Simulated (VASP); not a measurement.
The system is Al2O3.

```
Al O
1.0
     2.38697    1.37811    4.33786
    -2.38697    1.37811    4.33786
     0.00000   -2.75623    4.33786
Al O
4 6
Direct
  0.35206 0.35206 0.35206
  0.14794 0.14794 0.14794
  0.64794 0.64794 0.64794
  0.85206 0.85206 0.85206
  0.94415 0.25000 0.55585
  0.75000 0.44415 0.05585
  0.44415 0.05585 0.75000
  0.55585 0.94415 0.25000
  0.25000 0.55585 0.94415
  0.05585 0.75000 0.44415
```

Base run:

* Program: VASP 6.6.1
* Functional: LDA
* Potentials or basis: VASP PAW LDA potentials, release 64 (Al, O)
* Cutoff: 600 eV
* k mesh: 6 × 6 × 6
* Occupations: fermi-dirac, width 0.05 eV
* Spin: no spin polarisation

Its results: band gap on the k mesh 6.08 eV; pressure -6.6 GPa; largest force 0.045 eV/Å.

Task: The run is repeated on the same cell with these changes: functional from LDA to HSE06; potentials or basis from VASP PAW LDA potentials, release 64 (Al, O) to VASP PAW PBE potentials, release 64 (Al, O); cutoff from 600 eV to 520 eV. What comes out?

Result: Band gap on the k mesh 7.97 eV; pressure -2.8 GPa; largest force 0.022 eV/Å.

Caveats: the cell stands under tension (at least some runs); the PAW data sets were made with another functional, which shifts forces and pressure a little (at least some runs).

A k mesh can miss the band edges.

Wall-clock times with 10 atoms in the input: LDA single point, 67 s on one MPI rank of Intel Xeon (Emerald Rapids); HSE06 single point, 47 min on 8 MPI ranks of Intel Xeon 6975P-C (Granite Rapids). Launch command of the longer: `mpirun -np 8 vasp_std > vasp.out`. Each time covers all that its run computed. The hosts were shared, so the times are rough.
